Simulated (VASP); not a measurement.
# HoSb2 (C2) in VASP: single point with PBE

Aim: the single point of HoSb2 with PBE.

Everything below comes from runs of VASP 6.6.1. Logs are shortened: lines on timing, memory, paths and dates and some standing lists are left out, and cuts for length are marked.

### Step 1. The cell of the first run

Symmetry: C2, No. 5, monoclinic system. Conventional cell: a = 3.439 Å, b = 5.920 Å, c = 7.546 Å, α = 90.00°, β = 99.01°, γ = 90.00°. Within 4.0 Å of Ho (site symmetry 2) lie 6 Sb at 3.06 to 3.25 Å and 6 Ho at 3.42 to 3.44 Å. Within 4.0 Å of Sb (site symmetry 1) lie 10 Sb at 3.04 to 3.96 Å and 3 Ho at 3.06 to 3.25 Å.

### Step 2. Single point, PBE

INCAR reads:

```
PREC     = Accurate       # precision mode
ENCUT    = 600            # plane-wave cutoff, eV
EDIFF    = 1E-6           # SCF threshold, eV
ISMEAR   = 0              # smearing method
SIGMA    = 0.05           # smearing width, eV
LREAL    = False          # projectors in reciprocal space
LASPH    = True           # aspherical terms in the spheres
NELM     = 200            # most SCF steps
ALGO     = Normal         # electronic algorithm
ISIF     = 2              # what is computed and relaxed
LWAVE    = False          # write WAVECAR
LCHARG   = False          # write CHGCAR
GGA      = PE             # functional
NBANDS   = 22             # bands
GGA_COMPAT= False        
LMAXMIX  = 6              # l up to which the mixer works
```

KPOINTS reads:

```
Automatic mesh
0
Gamma
  4 4 2
```

POSCAR reads:

```
HoSb2
1.0
    1.7146366104     -2.9601946630     -0.1305134328
    1.7146366104      2.9601946630     -0.1305134328
   -0.6121599241      0.0000000000      7.5210354898
Ho Sb
1 2
Direct
    0.0445757410     -0.0445757410      0.0000000000
   -0.1104857794      0.4340899615      0.3237343162
    0.5659100385      0.1104857794      0.6762656838
```

Potentials or basis: VASP PAW PBE potentials, release 64 (Ho, Sb).

Launch:

```
cat potpaw_PBE.64/Ho/POTCAR potpaw_PBE.64/Sb/POTCAR > POTCAR
mpirun -np 1 vasp_std > vasp.out
```

OUTCAR:

```text
PREC = Accurate
   ENCUT = 600
   EDIFF = 1E-6
   ISMEAR = 0
   LREAL = False
   LASPH = True
   NELM = 200
   ISIF = 2
   GGA = PE

 ion  position               nearest neighbor table
   1  0.045  0.955  0.000-   2 3.06   3 3.06   3 3.06   2 3.06   2 3.25   3 3.25
   2  0.890  0.434  0.324-   3 3.04   1 3.06   1 3.06   3 3.25   1 3.25
   3  0.566  0.110  0.676-   2 3.04   1 3.06   1 3.06   2 3.25   1 3.25

  LATTYP: Found a base centered monoclinic cell.
 ALAT       =     3.4391931972
 B/A-ratio  =     1.7214471495
 C/A-ratio  =     2.1940922508
 COS(beta)  =    -0.1565383081

  Lattice vectors:

 A1 = (   1.7146366104,  -2.9601946630,  -0.1305134328)
 A2 = (   1.7146366104,   2.9601946630,  -0.1305134328)
 A3 = (  -0.6121599241,   0.0000000000,   7.5210354898)

Analysis of symmetry for initial positions (statically):
=====================================================================
 Subroutine PRICEL returns:
 Original cell was already a primitive cell.

 Routine SETGRP: Setting up the symmetry group for a
 base centered monoclinic supercell.

 Subroutine GETGRP returns: Found  2 space group operations
 (whereof  2 operations were pure point group operations)
 out of a pool of  4 trial point group operations.

The static configuration has the point symmetry C_2 .

Analysis of symmetry for dynamics (positions and initial velocities):
=====================================================================
 Subroutine PRICEL returns:
 Original cell was already a primitive cell.

 Routine SETGRP: Setting up the symmetry group for a
 base centered monoclinic supercell.

 Subroutine GETGRP returns: Found  2 space group operations
 (whereof  2 operations were pure point group operations)
 out of a pool of  4 trial point group operations.

The dynamic configuration has the point symmetry C_2 .

 Subroutine INISYM returns: Found  2 space group operations
 (whereof  2 operations are pure point group operations),
 and found     1 'primitive' translations

----------------------------------------------------------------------------------------

                                     Primitive cell

  volume of cell :      75.8754

  direct lattice vectors                    reciprocal lattice vectors
[... 73 lines left out ...]
   LNONCOLLINEAR =      F non collinear calculations
   LSORBIT =      F    spin-orbit coupling
   LASPH  =      T    aspherical Exc in radial PAW
   ENCUT  =  600.0 eV  44.10 Ry    6.64 a.u.   6.84  6.84 15.07*2*pi/ulx,y,z
   NELM   =    200;   NELMIN=  2; NELMDL= -5     # of ELM steps
   EDIFF  = 0.1E-05   stopping-criterion for ELM
   LREAL  =      F    real-space projection
   EDIFFG = 0.1E-04   stopping-criterion for IOM
   NSW    =      0    number of steps for IOM
   IBRION =     -1    ionic relax: 0-MD 1-quasi-New 2-CG
   NFREE  =      0    steps in history (QN), initial steepest desc. (CG)
   ISIF   =      2    stress and relaxation
   ISYM   =      2    0-nonsym 1-usesym 2-fastsym
   POTIM  = 0.5000    time-step for ionic-motion
   TEBEG  =    0.0;   TEEND  =   0.0 temperature during run
   PSTRESS=    0.0 pullay stress
   NELECT =      31.0000    total number of electrons
   NUPDOWN=      -1.0000    fix difference up-down
   EMIN   =  10.00;   EMAX   =-10.00  energy-range for DOS
   EFERMI =   0.00;   METHOD = LEGACY
   ISMEAR =     0;   SIGMA  =   0.05  broadening in eV -4-tet -1-fermi 0-gaus
   EFERMI_NEDOS =   21; number of points for ismear=-14 and -15
   IALGO  =     38    algorithm
   IMIX   =      4    mixing-type and parameters
     AMIX     =   0.40;   BMIX     =  1.00
     AMIX_MAG =   1.60;   BMIX_MAG =  1.00
  volume/ion in A,a.u.               =      25.29       170.68
  Fermi-wavevector in a.u.,A,eV,Ry     =   1.214773  2.295588 20.077750  1.475673
  Thomas-Fermi vector in A             =   2.350182
   LORBIT       =      0    0 simple, 1 ext, 2 COOP (PROOUT), +10 PAW based schemes
   GGA     = PE    functional components
   LHFCALC =     F    Hartree Fock is set to
   AEXX    =    0.0000 exact exchange contribution
   IVDW    =     0    specifies the selected vdW correction
   LEPSILON=     F    determine dielectric tensor
   LRPA    =     F    only Hartree local field effects (RPA)
 non-spin polarized calculation
 Gauss-broadening in eV      SIGMA  =   0.05
  energy-cutoff  :      600.00
  volume of cell :       75.88
 maximum number of plane-waves:      2556
   NGX = 13   NGY = 13   NGZ = 31

 number of electron      31.0000000 magnetization

 Free energy of the ion-electron system (eV)
  ---------------------------------------------------
  ext. energy  EPLUGINS =         0.00000000
  ---------------------------------------------------
  free energy    TOTEN  =       -12.99988875 eV

  energy without entropy =      -12.95921284  energy(sigma->0) =      -12.97955080

 E-fermi :   7.0762     XC(G=0): -10.6783

 val. band max:        7.0740639677   @ k =   0.5000  -0.0000   0.0000
 cond. band min:       7.0763828658   @ k =   0.5000   0.5000   0.0000
 fundamental gap:      0.0023188981
 Fermi energy:         7.0762228464

 k-point     1 :       0.0000    0.0000    0.0000
  band No.  band energies     occupation
      1     -39.2992      2.00000
      2     -14.8088      2.00000
      3     -14.2973      2.00000
      4     -14.2803      2.00000
      5      -5.1208      2.00000
      6      -2.6554      2.00000
[... 339 lines left out ...]
     21      10.4421      0.00000
     22      11.5473      0.00000

------------------------ aborting loop because EDIFF is reached ----------------------------------------

  FORCE on cell =-STRESS in cart. coord.  units (eV):
  Direction    XX          YY          ZZ          XY          YZ          ZX
  --------------------------------------------------------------------------------------
  -------------------------------------------------------------------------------------
  Total        1.8071939      2.2894356      3.0408259      0.0000000      0.0000000      0.2290490
  in kB       38.1605242     48.3434928     64.2097750      0.0000000      0.0000000      4.8365749
  external PRESSURE =      50.2379306 kB  Pullay stress =       0.0000000 kB

 VOLUME and BASIS-vectors are now :
 -----------------------------------------------------------------------------
  energy-cutoff  :      600.00
  volume of cell :       75.88
      direct lattice vectors                 reciprocal lattice vectors
     1.714636610 -2.960194663 -0.130513433     0.293424867 -0.168907811  0.023882741
     1.714636610  2.960194663 -0.130513433     0.293424867  0.168907811  0.023882741
    -0.612159924  0.000000000  7.521035490     0.010183674  0.000000000  0.133789295

 POSITION                                       TOTAL-FORCE (eV/Angst)
 -----------------------------------------------------------------------------------
      1.71464      2.69629     -0.13051        -0.000000     -0.035466     -0.000000
      2.07132     -1.34814      2.26207        -0.080464      0.017733     -0.223733
      0.74579     -1.34814      4.99794         0.080464      0.017733      0.223733
 -----------------------------------------------------------------------------------
    total drift:                                0.000000     -0.000391     -0.000000

  FREE ENERGIE OF THE ION-ELECTRON SYSTEM (eV)
  ---------------------------------------------------
  free  energy   TOTEN  =       -12.9998887530 eV

  energy  without entropy=      -12.9592128428  energy(sigma->0) =      -12.97955080
```

stdout:

```text
POSCAR found type information on POSCAR HoSb
 POSCAR found :  2 types and       3 ions
 scaLAPACK will be used
 LDA part: xc-table for (Slater+PW92), standard interpolation
 POSCAR, INCAR and KPOINTS ok, starting setup
 FFT: planning ... GRIDC
 FFT: planning ... GRID_SOFT
 FFT: planning ... GRID
 WAVECAR not read
 entering main loop
```

Run time: 4.1 min. Hardware: 1 thread of Intel Xeon 8259CL, shared host; peak memory 0.23 GiB.

What came out:

* Free energy: -12.9999 eV
* Pressure: 5.0 GPa
* Largest force: 0.238 eV/Å
* Band gap on the k mesh: zero (an odd number of electrons rules out a gap without spin polarisation)

Forces in eV/Å, atoms in the order of the input:
```
Ho   0.000 -0.035  0.000
Sb  -0.080  0.018 -0.224
Sb   0.080  0.018  0.224
```

Levels at points of the mesh, in eV from the Fermi level:
```
           k point  band 11  band 12  band 13  band 14  band 15  band 16  band 17  band 18  band 19  band 20
(0.00, 0.00, 0.00)    -0.12    -0.11    -0.09    -0.08     0.02     1.41     2.51     2.52     2.95     3.64
(0.50, 0.00, 0.00)    -0.19    -0.18    -0.16    -0.10     0.00     0.02     0.10     0.41     1.17     1.63
(0.50, 0.50, 0.00)    -0.20    -0.18    -0.13    -0.11     0.00     0.02     0.06     0.49     0.89     2.47
(0.00, 0.00, 0.50)    -0.12    -0.10    -0.09    -0.08     0.02     2.11     2.22     2.65     3.24     4.15
(0.50, 0.00, 0.50)    -0.19    -0.18    -0.16    -0.12     0.00     0.00     0.04     0.67     1.02     1.84
(0.50, 0.50, 0.50)    -0.24    -0.19    -0.16    -0.14     0.00     0.01     0.01     0.85     1.41     1.89
```

Caveat: the k points lie up to 0.53 Å⁻¹ apart, too coarse for converged energies and pressures of a metal; spin-orbit coupling is left out, which moves the levels of the heavy elements; semilocal functionals describe open f shells poorly, which spoils levels, moments and volumes. Spin polarisation is off, so any magnetic state and its effect on volume and gap are missing.
